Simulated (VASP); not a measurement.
Write the native input for VASP 6.6.1 that does the following.

```
Task                   : relaxation of cell and atoms
Functional             : PBE
Potentials or basis    : VASP PAW PBE potentials, release 64 (In_d, Ga_d, Se)
Cutoff                 : 500 eV
k mesh                 : 4 × 4 × 3
Occupations            : gaussian, width 0.15 eV
Spin                   : no spin polarisation
Dipole correction      : no
Further INCAR settings : ALGO = Normal; EDIFF = 1e-07; IBRION = 2; EDIFFG = -0.08; NSW = 36; ISIF = 3
```

The structure of InGaSe lies in POSCAR:

```
InGaSe
1.0
    3.9621774600      0.0000000000      0.0000000000
   -1.9810887300      3.4313463400      0.0000000000
    0.0000000000      0.0000000000      5.6592109400
In Ga Se
1 1 1
Direct
    0.0000000000      0.0000000000      0.5000000000
    0.6666666700      0.3333333300      0.5000000000
    0.3333333300      0.6666666700      0.5000000000
```

The cell was generated, and may not be a known phase.

One way to write it, as run:

INCAR

```
PREC = Accurate ; ENCUT = 500
EDIFF = 1E-7 ; ISMEAR = 0
SIGMA = 0.15 ; LREAL = F
LASPH = T ; NELM = 120
ALGO = Normal ; ISIF = 3
LWAVE = F ; LCHARG = F
GGA = PE ; IBRION = 2
NSW = 36 ; EDIFFG = -0.08
GGA_COMPAT = F ; NELMIN = 4
```

KPOINTS

```
regular mesh
0
Gamma
  4 4 3
```

Potentials or basis: VASP PAW PBE potentials, release 64 (In_d, Ga_d, Se).

Launch:

```sh
$ cat potpaw_PBE.64/In_d/POTCAR potpaw_PBE.64/Ga_d/POTCAR potpaw_PBE.64/Se/POTCAR > POTCAR
$ mpirun -np 1 vasp_std > vasp.out
```

It gave:

```json
{"Relaxed cell": "a = 5.243 Å, b = 5.243 Å, c = 5.653 Å, α = 90.00°, β = 90.00°, γ = 120.00°", "Space group after relaxing (to 0.1 Å)": "P-6m2 (No. 187)", "Energy gained by relaxing": "3569.3 meV/atom", "Ionic steps": "6", "Pressure after relaxing": "-0.2 GPa", "Band gap on the k mesh": "zero (bands 16 and 17 overlap by 0.58 eV)"}
```

Caveat: the k points lie up to 0.37 Å⁻¹ apart in the final cell, too coarse for converged energies and pressures of a metal; the relaxation moved the vacuum too, so the length across it says nothing of the material; spin-orbit coupling is left out, which moves the levels of the heavy elements.

Run time: 2.2 min on 1 thread of Intel Xeon 8481C (shared host), peak memory 0.2 GiB.
